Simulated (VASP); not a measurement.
A run of VASP 6.6.1:

POSCAR

```
InP
1.0
    0.0000000000      2.9305000000      2.9305000000
    2.9305000000      0.0000000000      2.9305000000
    2.9305000000      2.9305000000      0.0000000000
In P
1 1
Direct
    0.0000000000      0.0000000000      0.0000000000
    0.2500000000      0.2500000000      0.2500000000
```

INCAR.step1

```
PREC = Accurate ; ENCUT = 400
EDIFF = 1E-5 ; ISMEAR = 0
SIGMA = 0.01 ; LREAL = F
LASPH = T ; NELM = 120
ALGO = Normal ; ISIF = 2
LWAVE = T ; LCHARG = F
NBANDS = 16 ; GGA = PE
GGA_COMPAT = F
```

The input INCAR.step2:

```
PREC = Accurate ; ENCUT = 400
EDIFF = 1E-6 ; ISMEAR = 0
SIGMA = 0.01 ; LREAL = F
LASPH = T ; NELM = 120
ALGO = Normal ; ISIF = 2
LWAVE = F ; LCHARG = F
GGA = PE ; LHFCALC = T
AEXX = 0.25 ; PRECFOCK = Normal
NBANDS = 16 ; ISTART = 1
GGA_COMPAT = F
```

File KPOINTS:

```
regular mesh
0
Gamma
  3 3 3
```

Potentials or basis: VASP PAW PBE potentials, release 64 (In_d, P).

The run is started by

```console
$ cat potpaw_PBE.64/In_d/POTCAR potpaw_PBE.64/P/POTCAR > POTCAR
$ cp INCAR.step1 INCAR
$ mpirun -np 1 vasp_std > vasp.out
$ cp INCAR.step2 INCAR
$ mpirun -np 1 vasp_std > vasp.out
```

Hardware: 1 thread of Intel(R) Xeon(R) Processor (Emerald Rapids), on a shared host.

Q: Estimate the wall time of this run.

A: Run time: 77 s on 1 thread of Intel(R) Xeon(R) Processor (Emerald Rapids), on a shared host, peak memory 0.16 GiB. Counts: k points 4.
